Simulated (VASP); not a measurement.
Input of a VASP 6.6.1 run:

INCAR

```
SYSTEM = LiF
ALGO = Normal
EDIFF = 1E-8
ENCUT = 600
IBRION = 6
ISIF = 3
ISMEAR = 0
IVDW = 13
LASPH = .True.
LCHARG = .False.
LMIXTAU = .True.
LREAL = .False.
LWAVE = .False.
METAGGA = R2SCAN
NELM = 60
NFREE = 2
NSW = 1
POTIM = 0.015
PREC = Accurate
SIGMA = 0.01
VDW_A1 = 0.51559235
VDW_A2 = 5.77342911
VDW_S6 = 1.0
VDW_S8 = 0.6018749
```

File KPOINTS:

```
k-points
0
Gamma
  9 9 9
  0 0 0
```

The input POSCAR:

```
LiF
1.0
    2.5112769772      0.0000000000      0.0000000000
    0.0000000000      2.5112769772      0.0000000000
    0.0000000000      0.0000000000      2.5112769772
Li F
1 1
Direct
    0.0000000000      0.0000000000      0.0000000000
    0.5000000000      0.5000000000      0.5000000000
```

Potentials or basis: VASP PAW PBE potentials, release 64 (Li_sv, F).

The run is started by

```bash
$ cat potpaw_PBE.64/Li_sv/POTCAR potpaw_PBE.64/F/POTCAR > POTCAR
$ mpirun -np 1 vasp_std > vasp.out
```

(1) Estimate the elastic constants C11, C12, C44.

(2) What does it give for the Voigt bulk modulus?

(3) Estimate the highest phonon frequency at Γ, LO-TO splitting left out.

(4) Predict the dispersion energy per atom.

## Answers

(1) 305, -35, -34 GPa.

(2) 78 GPa.

(3) 107 cm⁻¹.

(4) -0.027 eV.

Pressure term: the cell is under a tension of 1.3 GPa (a pressure of −1.3 GPa), the mean of the first three numbers on OUTCAR's first "in kB" line. With IBRION = 6, VASP's tables follow a convention in which the nine constants of the upper-left block (C11, C12, …, C33) lack the cell's pressure, while stability, moduli and sound speeds follow from the slopes of stress against strain, which include it. So 1.3 GPa was taken from those nine, and the others, such as C44, are unchanged. That makes C11 305 GPa in place of 306, and the Voigt bulk modulus 78 GPa in place of 80.

Caveat: the cell is under stress, which shifts elastic constants; the cutoff is under 1.25 times the usual one of these potentials, so pressure, stress and relaxed cells hold a basis-set (Pulay) error; the elastic tensor has a negative eigenvalue, so either the cell is unstable as it stands or the mesh is too thin; the PAW data sets were made with another functional, which shifts forces and pressure a little.

The r2SCAN+D4 elastic-constant run behind this (2 atoms in its input) took 11 min of wall time on one MPI rank of Intel Xeon Platinum 8488C (Sapphire Rapids). The host was shared with other jobs.
